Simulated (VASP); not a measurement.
Write the native input for VASP 6.6.1 that does the following.

| Quantity | Value |
| --- | --- |
| Task | single point |
| Functional | PBE |
| Dispersion | D3(BJ) |
| Potentials or basis | VASP PAW PBE potentials, release 64 (Pt, Se) |
| Cutoff | 400 eV |
| k mesh | 12 × 12 × 1 |
| Occupations | gaussian, width 0.1 eV |
| Spin | no spin polarisation |
| Dipole correction | yes |
| Further INCAR settings | ALGO = Normal; EDIFF = 1e-06; NBANDS = 18; NELMDL = -8 |

The structure of PtSe2 lies in POSCAR:

```
PtSe2
1.0
    3.4398707195      0.0000000000      0.0000000000
   -1.7199353598      2.9790154288      0.0000000000
    0.0000000000      0.0000000000     32.0000000000
Pt Se
1 2
Direct
    0.0000000000      0.0000000000      0.5000000000
    0.3333333333      0.6666666667      0.5495666726
    0.3333333333      0.6666666667      0.4504333274
```

This cell differs from its parent crystal: biaxial strain -0.040, then relaxed in part.

The input as run:

INCAR

```
  ALGO = Normal
  DIPOL = 0.5 0.5 0.500
  EDIFF = 1E-6
  ENCUT = 400
  GGA = PE
  GGA_COMPAT = F
  IDIPOL = 3
  ISIF = 2
  ISMEAR = 0
  IVDW = 12
  LASPH = T
  LCHARG = F
  LDIPOL = T
  LREAL = F
  LWAVE = F
  NBANDS = 18
  NELM = 120
  NELMDL = -8
  PREC = Accurate
  SIGMA = 0.1
```

KPOINTS

```
k-points
0
Gamma
  12 12 1
```

Potentials or basis: VASP PAW PBE potentials, release 64 (Pt, Se).

The run is started by

```console
$ cat potpaw_PBE.64/Pt/POTCAR potpaw_PBE.64/Se/POTCAR > POTCAR
$ mpirun -np 1 vasp_std > vasp.out
```

Results of the run:

The largest force is 0.008 eV/Å and the band gap on the k mesh is zero (bands 11 and 12 overlap by 1.18 eV). The dispersion energy per atom is -0.330 eV.

Caveat: the cell differs from its parent crystal (biaxial strain -0.040, then relaxed in part); spin-orbit coupling is left out, which moves the levels of the heavy elements.

Run time: 110 s on 1 thread of Intel(R) Xeon(R) Processor (Emerald Rapids) (shared host), peak memory 0.37 GiB.
